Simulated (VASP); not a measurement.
# AlNi2 (P1) in VASP: a series of runs

Runs on AlNi2. Level: PBEsol. Tasks: single point.

Everything below comes from runs of VASP 6.6.1. Logs are shortened: lines on timing, memory, paths and dates and some standing lists are left out, and cuts for length are marked.

### Step 1. The cell of the first run

The typed cell holds 6 atoms: a = 3.884 Å, b = 3.904 Å, c = 4.801 Å, α = 91.39°, β = 88.77°, γ = 119.73°.

### Step 2. Single point, PBEsol

INCAR reads:

```
SYSTEM = AlNi2
ALGO     = Fast           ! electronic algorithm
EDIFF    = 1E-6           ! SCF threshold, eV
ENCUT    = 520            ! plane-wave cutoff, eV
GGA      = PS             ! functional
ISIF     = 2              ! what is computed and relaxed
ISMEAR   = 0              ! smearing method
LASPH    = .TRUE.         ! aspherical terms in the spheres
LCHARG   = .FALSE.        ! write CHGCAR
LREAL    = .FALSE.        ! projectors in reciprocal space
LWAVE    = .FALSE.        ! write WAVECAR
NBANDS   = 32             ! bands
NELM     = 80             ! most SCF steps
PREC     = Accurate       ! precision mode
SIGMA    = 0.1            ! smearing width, eV
```

KPOINTS reads:

```
k-points
0
G
  4 4 2
  0 0 0
```

POSCAR reads:

```
AlNi2
1.0
    3.8833997290      0.0035951518      0.0418942255
   -1.9385863717      3.3884637583     -0.0471705976
    0.0517010489     -0.0373684394      4.8005580549
Al Ni
2 4
Direct
    0.2941537104      0.6632884256      0.2007235568
    0.6449110229      0.3381219655      0.7998074840
    0.3446027989      0.6667203775      0.6613333698
    0.6806524236      0.3508336496      0.3190820269
    0.0036351624      0.0115259456      0.5067817283
   -0.0113019179     -0.0137502413      0.0178130097
```

Potentials or basis: VASP PAW PBE potentials, release 64 (Al, Ni).

Launch:

```sh
$ cat potpaw_PBE.64/Al/POTCAR potpaw_PBE.64/Ni/POTCAR > POTCAR
$ mpirun -np 1 vasp_std > vasp.out
```

OUTCAR:

```text
SYSTEM = AlNi2
   EDIFF = 1E-6
   ENCUT = 520
   GGA = PS
   ISIF = 2
   ISMEAR = 0
   LASPH = .TRUE.
   LREAL = .FALSE.
   NELM = 80
   PREC = Accurate

 ion  position               nearest neighbor table
   1  0.294  0.663  0.201-   4 2.14   3 2.22   6 2.31   4 2.40   4 2.44   6 2.45   6 2.49   5 2.58
                             3 2.59   5 2.68   5 2.82   2 2.93   2 2.94   2 3.01
   2  0.645  0.338  0.800-   3 2.24   4 2.31   3 2.36   6 2.42   6 2.44   3 2.44   4 2.50   6 2.59
                             5 2.59   5 2.67   5 2.70   1 2.93   1 2.94   1 3.01
   3  0.345  0.667  0.661-   1 2.22   2 2.24   5 2.33   5 2.34   2 2.36   5 2.44   2 2.44   1 2.59
                             4 2.71   6 2.78   4 2.79   6 2.81   4 2.86   6 2.89
   4  0.681  0.351  0.319-   1 2.14   2 2.31   1 2.40   5 2.40   5 2.43   1 2.44   5 2.45   2 2.50
                             6 2.61   6 2.66   3 2.71   6 2.76   3 2.79   3 2.86
   5  0.004  0.012  0.507-   3 2.33   3 2.34   6 2.35   4 2.40   4 2.43   3 2.44   4 2.45   6 2.46
                             1 2.58   2 2.59   2 2.67   1 2.68   2 2.70   1 2.82
   6  0.989  0.986  0.018-   1 2.31   5 2.35   2 2.42   2 2.44   1 2.45   5 2.46   1 2.49   2 2.59
                             4 2.61   4 2.66   4 2.76   3 2.78   3 2.81   3 2.89

  LATTYP: Found a triclinic cell.
 ALAT       =     3.9100371462
 B/A-ratio  =     2.3439621663
 C/A-ratio  =     2.9858073912
 COS(alpha) =     0.0015254261
 COS(beta)  =     0.5028879697
 COS(gamma) =     0.8518179459

  Lattice vectors:

 A1 = (   1.9448133573,   3.3920589101,  -0.0052763721)
 A2 = (   3.9413277635,   6.7467493808,   4.7900053107)
 A3 = (   5.7248109885,   3.4703909407,  -9.5644982564)

Analysis of symmetry for initial positions (statically):
=====================================================================
 Subroutine PRICEL returns:
 Original cell was already a primitive cell.

 Routine SETGRP: Setting up the symmetry group for a
 triclinic supercell.

 Subroutine GETGRP returns: Found  1 space group operations
 (whereof  1 operations were pure point group operations)
 out of a pool of  2 trial point group operations.

The static configuration has the point symmetry C_1 .

Analysis of symmetry for dynamics (positions and initial velocities):
=====================================================================
 Subroutine PRICEL returns:
 Original cell was already a primitive cell.

 Routine SETGRP: Setting up the symmetry group for a
 triclinic supercell.

 Subroutine GETGRP returns: Found  1 space group operations
 (whereof  1 operations were pure point group operations)
 out of a pool of  2 trial point group operations.

[... 109 lines left out ...]
   ISIF   =      2    stress and relaxation
   ISYM   =      2    0-nonsym 1-usesym 2-fastsym
   POTIM  = 0.5000    time-step for ionic-motion
   TEBEG  =    0.0;   TEEND  =   0.0 temperature during run
   PSTRESS=    0.0 pullay stress
   NELECT =      46.0000    total number of electrons
   NUPDOWN=      -1.0000    fix difference up-down
   EMIN   =  10.00;   EMAX   =-10.00  energy-range for DOS
   EFERMI =   0.00;   METHOD = LEGACY
   ISMEAR =     0;   SIGMA  =   0.10  broadening in eV -4-tet -1-fermi 0-gaus
   EFERMI_NEDOS =   21; number of points for ismear=-14 and -15
   IALGO  =     68    algorithm
   IMIX   =      4    mixing-type and parameters
     AMIX     =   0.40;   BMIX     =  1.00
     AMIX_MAG =   1.60;   BMIX_MAG =  1.00
  volume/ion in A,a.u.               =      10.53        71.07
  Fermi-wavevector in a.u.,A,eV,Ry     =   1.472677  2.782956 29.508004  2.168777
  Thomas-Fermi vector in A             =   2.587662
   LORBIT       =      0    0 simple, 1 ext, 2 COOP (PROOUT), +10 PAW based schemes
   GGA     = PS    functional components
   LHFCALC =     F    Hartree Fock is set to
   AEXX    =    0.0000 exact exchange contribution
   IVDW    =     0    specifies the selected vdW correction
   LEPSILON=     F    determine dielectric tensor
   LRPA    =     F    only Hartree local field effects (RPA)
 non-spin polarized calculation
 RMM-DIIS sequential band-by-band and
 Gauss-broadening in eV      SIGMA  =   0.10
  energy-cutoff  :      520.00
  volume of cell :       63.19
 maximum number of plane-waves:      1713
 NGX is ok and might be reduce to    30
   NGX = 15   NGY = 15   NGZ = 17

 number of electron      46.0000013 magnetization

 Free energy of the ion-electron system (eV)
  ---------------------------------------------------
  ext. energy  EPLUGINS =         0.00000000
  ---------------------------------------------------
  free energy    TOTEN  =       -35.15959829 eV

  energy without entropy =      -35.13673549  energy(sigma->0) =      -35.14816689

 E-fermi :  10.9594     XC(G=0): -13.0560

 val. band max:       10.9215631718   @ k =  -0.0000   0.2500   0.0000
 cond. band min:      10.9813174312   @ k =   0.5000   0.2500   0.5000
 fundamental gap:      0.0597542594
 Fermi energy:        10.9593855043

 k-point     1 :       0.0000    0.0000    0.0000
  band No.  band energies     occupation
      1      -0.2093      2.00000
      2       5.2263      2.00000
      3       5.4063      2.00000
      4       6.5276      2.00000
      5       6.6007      2.00000
      6       7.2308      2.00000
[... 689 lines left out ...]
     31      19.7508      0.00000
     32      20.1305      0.00000

------------------------ aborting loop because EDIFF is reached ----------------------------------------

  FORCE on cell =-STRESS in cart. coord.  units (eV):
  Direction    XX          YY          ZZ          XY          YZ          ZX
  --------------------------------------------------------------------------------------
  -------------------------------------------------------------------------------------
  Total        6.9176532      6.3371805      6.5494969      1.0117428     -0.4226022     -0.0465166
  in kB      175.3918534    160.6744079    166.0575303     25.6519731    -10.7147588     -1.1793931
  external PRESSURE =     167.3745972 kB  Pullay stress =       0.0000000 kB

 VOLUME and BASIS-vectors are now :
 -----------------------------------------------------------------------------
  energy-cutoff  :      520.00
  volume of cell :       63.19
      direct lattice vectors                 reciprocal lattice vectors
     3.883399729  0.003595152  0.041894225     0.257387564  0.147232304 -0.001625929
    -1.938586372  3.388463758 -0.047170598    -0.000297891  0.294980571  0.002299392
     0.051701049 -0.037368439  4.800558055    -0.002249135  0.001613610  0.208345898

 POSITION                                       TOTAL-FORCE (eV/Angst)
 -----------------------------------------------------------------------------------
     -0.13315      2.24109      0.94462         2.079166      0.630044     -1.449673
      1.89032      1.11815      3.85059         1.058649     -0.404981      0.884118
      0.07993      2.23568      3.15776        -1.021156      0.451818      1.301730
      1.97962      1.17931      1.54374        -1.550808     -0.937638     -0.168436
      0.01797      0.02013      2.43244         0.107640     -0.159739      0.237516
      1.92850      3.34476      0.08041        -0.673491      0.420496     -0.805255
 -----------------------------------------------------------------------------------
    total drift:                                0.000101     -0.000158     -0.000258

  FREE ENERGIE OF THE ION-ELECTRON SYSTEM (eV)
  ---------------------------------------------------
  free  energy   TOTEN  =       -35.1595982943 eV

  energy  without entropy=      -35.1367354864  energy(sigma->0) =      -35.14816689
```

stdout:

```text
POSCAR found type information on POSCAR AlNi
 POSCAR found :  2 types and       6 ions
 scaLAPACK will be used
 -----------------------------------------------------------------------------
|                                                                             |
|                                                                             |
|     You enforced a specific xc type in the INCAR file but a different       |
|     I HOPE YOU KNOW WHAT YOU ARE DOING!                                     |
|                                                                             |
 -----------------------------------------------------------------------------

 LDA part: xc-table for (Slater+PW92), standard interpolation
 POSCAR, INCAR and KPOINTS ok, starting setup
 FFT: planning ... GRIDC
 FFT: planning ... GRID_SOFT
 FFT: planning ... GRID
 WAVECAR not read
 entering main loop
```

Run time: 60 s. Hardware: 1 thread of AMD EPYC 7R43 (Zen 3), shared host; peak memory 0.15 GiB.

Results:

```yaml
Free_energy: -35.1596 eV
Pressure: 16.7 GPa
Largest_force: 2.612 eV/Å
Band_gap_on_the_k_mesh: zero (band 23 reaches 14.81 eV, above the bottom of band 24 at 10.42 eV)
```

Forces on the atoms (eV/Å):
```
Al   2.079  0.630 -1.450
Al   1.059 -0.405  0.884
Ni  -1.021  0.452  1.302
Ni  -1.551 -0.938 -0.168
Ni   0.108 -0.160  0.238
Ni  -0.673  0.420 -0.805
```

Levels at points of the mesh, in eV from the Fermi level:
```csv
k point,band 19,band 20,band 21,band 22,band 23,band 24,band 25,band 26,band 27,band 28
"(0.00, 0.00, 0.00)",-1.00,-0.91,-0.86,-0.80,0.53,3.01,3.22,3.87,3.99,5.11
"(0.50, 0.00, 0.00)",-1.28,-1.03,-0.94,-0.88,-0.78,-0.52,0.96,1.70,3.47,3.98
"(0.00, 0.50, 0.00)",-1.27,-0.99,-0.95,-0.84,-0.76,-0.51,0.78,1.76,3.54,4.09
"(0.50, 0.50, 0.00)",-1.25,-1.04,-0.98,-0.94,-0.86,-0.54,1.20,1.96,3.26,3.89
"(0.00, 0.00, 0.50)",-1.05,-1.02,-0.93,-0.90,3.85,3.90,4.03,4.38,4.56,5.11
"(0.50, 0.00, 0.50)",-1.44,-1.26,-0.94,-0.91,-0.58,-0.42,1.35,1.87,3.42,5.02
"(0.00, 0.50, 0.50)",-1.46,-1.18,-0.95,-0.86,-0.53,-0.43,1.44,1.90,3.52,5.06
"(0.50, 0.50, 0.50)",-1.40,-1.33,-1.03,-0.95,-0.57,-0.30,1.35,1.84,3.42,4.94
```

Caveat: the k points lie up to 0.65 Å⁻¹ apart; the PAW data sets were made with another functional, which shifts forces and pressure a little. Spin polarisation is off, so any magnetic state and its effect on volume and gap are missing.

### Step 3. Single point, PBEsol

INCAR reads:

```
ALGO     = Fast           # electronic algorithm
EDIFF    = 1E-7           # SCF threshold, eV
ENCUT    = 520            # plane-wave cutoff, eV
GGA      = PS             # functional
ISIF     = 2              # what is computed and relaxed
ISMEAR   = 0              # smearing method
LASPH    = True           # aspherical terms in the spheres
LCHARG   = False          # write CHGCAR
LREAL    = False          # projectors in reciprocal space
LWAVE    = False          # write WAVECAR
NBANDS   = 32             # bands
NELM     = 80             # most SCF steps
PREC     = Accurate       # precision mode
SIGMA    = 0.1            # smearing width, eV
```

KPOINTS reads:

```
k-points
0
Gamma
  4 4 4
```

POSCAR is that of step 2.

Potentials or basis: VASP PAW PBE potentials, release 64 (Al, Ni).

Launch:

```sh
$ cat potpaw_PBE.64/Al/POTCAR potpaw_PBE.64/Ni/POTCAR > POTCAR
$ mpirun -np 1 vasp_std > vasp.out
```

Wall time 1.7 min (1 thread of AMD EPYC 7R43 (Zen 3), shared host); peak memory 0.17 GiB.

Results (log left out):

- Free energy: -35.2348 eV
- Pressure: 16.7 GPa
- Largest force: 2.582 eV/Å
- Band gap on the k mesh: zero (band 23 reaches 14.81 eV, above the bottom of band 24 at 10.49 eV)

Forces in eV/Å, atoms in the order of the input:
```
Al   2.071  0.650 -1.398
Al   1.069 -0.413  0.838
Ni  -1.009  0.467  1.419
Ni  -1.568 -0.941 -0.281
Ni   0.091 -0.173  0.197
Ni  -0.655  0.410 -0.775
```

Stress tensor (GPa, compression positive):
```
17.02  2.51 -0.25
 2.51 16.06 -1.08
-0.25 -1.08 16.95
```

Levels at points of the mesh, in eV from the Fermi level:
```
           k point  band 20  band 21  band 22  band 23  band 24  band 25  band 26  band 27
(0.00, 0.00, 0.00)    -0.82    -0.76    -0.70     0.67     3.05     3.27     3.92     4.04
(0.50, 0.00, 0.00)    -0.96    -0.82    -0.80    -0.70    -0.41     1.01     1.78     3.54
(0.00, 0.50, 0.00)    -0.92    -0.83    -0.77    -0.69    -0.39     0.83     1.84     3.60
(0.50, 0.50, 0.00)    -0.98    -0.90    -0.83    -0.77    -0.42     1.25     2.03     3.33
(0.00, 0.00, 0.50)    -0.94    -0.84    -0.83     3.90     3.94     4.08     4.43     4.60
(0.50, 0.00, 0.50)    -1.17    -0.85    -0.83    -0.50    -0.35     1.42     1.92     3.47
(0.00, 0.50, 0.50)    -1.08    -0.85    -0.79    -0.46    -0.36     1.50     1.95     3.57
(0.50, 0.50, 0.50)    -1.22    -0.97    -0.86    -0.49    -0.24     1.41     1.89     3.47
```

Caveat: the k points lie up to 0.47 Å⁻¹ apart; the PAW data sets were made with another functional, which shifts forces and pressure a little.

### Step 4. Single point, PBEsol

INCAR reads:

```
SYSTEM = AlNi2
PREC = Accurate ; ENCUT = 520
EDIFF = 1E-6 ; ISMEAR = 0
SIGMA = 0.1 ; LREAL = .False.
LASPH = .True. ; NELM = 60
ALGO = Fast ; ISIF = 2
LWAVE = .False. ; LCHARG = .False.
GGA = PS ; NBANDS = 32
```

KPOINTS reads:

```
Automatic mesh
0
Gamma
  6 6 4
  0 0 0
```

POSCAR is that of step 3.

Launch:

```sh
$ cat potpaw_PBE.64/Al/POTCAR potpaw_PBE.64/Ni/POTCAR > POTCAR
$ mpirun -np 1 vasp_std > vasp.out
```

It took 5 min on 1 thread of AMD EPYC 7R43 (Zen 3), shared host; peak memory 0.22 GiB.

Results (log left out):

```
Free energy            : -35.2099 eV
Pressure               : 16.7 GPa
Largest force          : 2.615 eV/Å
Band gap on the k mesh : zero (band 23 reaches 14.82 eV, above the bottom of band 24 at 10.49 eV)
```

Forces on the atoms (eV/Å):
```
Al   2.071  0.640 -1.463
Al   1.070 -0.411  0.900
Ni  -0.997  0.436  1.446
Ni  -1.566 -0.917 -0.293
Ni   0.081 -0.170  0.211
Ni  -0.659  0.422 -0.801
```

Stress tensor (GPa, compression positive):
```
17.06  2.21 -0.62
 2.21 15.56 -0.83
-0.62 -0.83 17.34
```

Levels at points of the mesh, in eV from the Fermi level:
```tsv
k point	band 19	band 20	band 21	band 22	band 23	band 24	band 25	band 26	band 27	band 28
(0.00, 0.00, 0.00)	-0.82	-0.73	-0.67	-0.61	0.77	3.14	3.36	4.02	4.14	5.24
(0.50, 0.00, 0.00)	-1.07	-0.87	-0.73	-0.70	-0.61	-0.32	1.10	1.87	3.63	4.14
(0.00, 0.50, 0.00)	-1.06	-0.82	-0.74	-0.68	-0.60	-0.30	0.93	1.94	3.70	4.24
(0.50, 0.50, 0.00)	-1.04	-0.89	-0.81	-0.74	-0.68	-0.33	1.35	2.13	3.43	4.04
(0.00, 0.00, 0.50)	-0.88	-0.85	-0.75	-0.73	4.00	4.04	4.19	4.53	4.70	5.25
(0.50, 0.00, 0.50)	-1.26	-1.07	-0.76	-0.74	-0.41	-0.26	1.51	2.02	3.57	5.16
(0.00, 0.50, 0.50)	-1.29	-0.99	-0.75	-0.70	-0.38	-0.27	1.59	2.05	3.67	5.20
(0.50, 0.50, 0.50)	-1.21	-1.12	-0.89	-0.77	-0.40	-0.14	1.50	1.99	3.57	5.09
```

Caveat: the PAW data sets were made with another functional, which shifts forces and pressure a little. Spin polarisation is off, so any magnetic state and its effect on volume and gap are missing.

### Step 5. Single point, PBEsol (atoms moved at random and the cell strained at random)

INCAR reads:

```
ALGO = Fast
EDIFF = 1E-6
ENCUT = 520
GGA = PS
ISIF = 2
ISMEAR = 0
LASPH = T
LCHARG = F
LREAL = F
LWAVE = F
NBANDS = 32
NELM = 80
PREC = Accurate
SIGMA = 0.1
```

KPOINTS reads:

```
k-points
0
Gamma
  8 8 6
```

POSCAR is that of step 4.

Launch:

```sh
$ cat potpaw_PBE.64/Al/POTCAR potpaw_PBE.64/Ni/POTCAR > POTCAR
$ mpirun -np 1 vasp_std > vasp.out
```

It took 12 min on 1 thread of AMD EPYC 7R43 (Zen 3), shared host; peak memory 0.36 GiB.

Results (log left out):

```
Free energy            : -35.2176 eV
Pressure               : 16.6 GPa
Largest force          : 2.613 eV/Å
Band gap on the k mesh : zero (band 23 reaches 14.82 eV, above the bottom of band 24 at 10.44 eV)
```

Forces on the atoms (eV/Å):
```
Al   2.073  0.640 -1.456
Al   1.065 -0.409  0.892
Ni  -0.996  0.443  1.486
Ni  -1.564 -0.914 -0.309
Ni   0.082 -0.179  0.202
Ni  -0.660  0.419 -0.815
```

Stress tensor (GPa, compression positive):
```
17.11  2.29 -0.51
 2.29 15.71 -0.92
-0.51 -0.92 17.05
```

Levels at points of the mesh, in eV from the Fermi level:
| k point | band 21 | band 22 | band 23 | band 24 | band 25 | band 26 |
| --- | --- | --- | --- | --- | --- | --- |
| (0.00, 0.00, 0.00) | -0.68 | -0.62 | 0.75 | 3.13 | 3.35 | 4.00 |
| (0.50, 0.00, 0.00) | -0.74 | -0.72 | -0.62 | -0.34 | 1.09 | 1.86 |
| (0.00, 0.50, 0.00) | -0.76 | -0.69 | -0.61 | -0.32 | 0.92 | 1.92 |
| (0.50, 0.50, 0.00) | -0.82 | -0.75 | -0.70 | -0.35 | 1.33 | 2.11 |
| (0.00, 0.00, 0.50) | -0.76 | -0.75 | 3.98 | 4.03 | 4.17 | 4.52 |
| (0.50, 0.00, 0.50) | -0.77 | -0.75 | -0.43 | -0.28 | 1.50 | 2.01 |
| (0.00, 0.50, 0.50) | -0.77 | -0.72 | -0.39 | -0.28 | 1.58 | 2.04 |
| (0.50, 0.50, 0.50) | -0.90 | -0.78 | -0.41 | -0.16 | 1.49 | 1.97 |

Caveat: the cell differs from its parent crystal (atoms moved at random and the cell strained at random); the PAW data sets were made with another functional, which shifts forces and pressure a little. Spin polarisation is off, so any magnetic state and its effect on volume and gap are missing.

### Step 6. The runs side by side

```tsv
k mesh	further INCAR settings	gap on the mesh (eV)	pressure (GPa)	largest force (eV/Å)
4 × 4 × 2	ALGO = Fast; EDIFF = 1e-06; NBANDS = 32	none	16.7	2.61
4 × 4 × 4	ALGO = Fast; EDIFF = 1e-07; NBANDS = 32	none	16.7	2.58
6 × 6 × 4	ALGO = Fast; EDIFF = 1e-06; NBANDS = 32	none	16.7	2.61
8 × 8 × 6	ALGO = Fast; EDIFF = 1e-06; NBANDS = 32	none	16.6	2.61
```

Alike in all rows: task single point; level PBEsol; potentials or basis VASP PAW PBE potentials, release 64 (Al, Ni); no spin polarisation; cell as given; cutoff (eV) 520; smearing gaussian 0.1 eV.

Caveats: some runs use coarse meshes; the PAW data sets were made with another functional, which shifts forces and pressure a little.

Total energies depend on the potentials used, so only differences within one code and one set of settings carry meaning.
